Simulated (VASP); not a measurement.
Set up this calculation in VASP 6.6.1, as the native input.

- Task: single point
- Functional: PBEsol
- Potentials or basis: VASP PAW PBE potentials, release 64 (Au)
- Cutoff: 400 eV
- k mesh: 3 × 3 × 3
- Occupations: methfessel-paxton, width 0.1 eV
- Spin: no spin polarisation
- Dipole correction: no
- Further INCAR settings: ALGO = Normal; EDIFF = 1e-06; NBANDS = 96

The structure of Au (a cell with a defect) lies in POSCAR:

```
Au
1.0
   -4.1583739400      4.1583739400      4.1583739400
    4.1583739400     -4.1583739400      4.1583739400
    4.1583739400      4.1583739400     -4.1583739400
Au
15
Direct
    0.0045224000      0.0076387000      0.0037653600
    0.0049416900      0.2541475400      0.7580479400
    0.0046324500      0.4999857100      0.4959880400
    0.0046773000      0.7460586600      0.2496998900
    0.2507224100      0.0000118700      0.7496864000
    0.2508018700      0.2539697200      0.4961386500
    0.2509492700      0.7464306500      0.0037543000
    0.4970271300     -0.0075812300      0.4960151700
    0.4968005000      0.2539479600      0.2497351200
    0.4972127400      0.5002115600      0.0038220200
    0.4969822500      0.7461811300      0.7423031600
    0.7508654900      0.0001157200      0.2501826000
    0.7583264300      0.2536587800      0.0036698100
    0.7508171200      0.4999153900      0.7498456200
    0.7432743400      0.7462843200      0.4962295900
```

These files were run (other wordings do the same):

INCAR

```
ALGO = Normal ; EDIFF = 1E-6
ENCUT = 400 ; GGA = PS
GGA_COMPAT = False ; ISIF = 2
ISMEAR = 1 ; LASPH = True
LCHARG = False ; LREAL = False
LWAVE = False ; NBANDS = 96
NELM = 120 ; PREC = Accurate
SIGMA = 0.1
```

KPOINTS

```
k-points
0
Gamma
  3 3 3
```

Potentials or basis: VASP PAW PBE potentials, release 64 (Au).

Run with:

```sh
$ cat potpaw_PBE.64/Au/POTCAR > POTCAR
$ mpirun -np 1 vasp_std > vasp.out
```

Results of the run:

| Property | Result |
| --- | --- |
| Pressure | -10.9 GPa |
| Largest force | 0.079 eV/Å |
| Band gap on the k mesh | zero (an odd number of electrons rules out a gap without spin polarisation) |

Caveat: the PAW data sets were made with another functional, which shifts forces and pressure a little; spin-orbit coupling is left out, which moves the levels of the heavy elements.

Wall time 6.2 min on 1 thread of Oxide Virtual Turin-like Processor (shared host), peak memory 0.38 GiB.
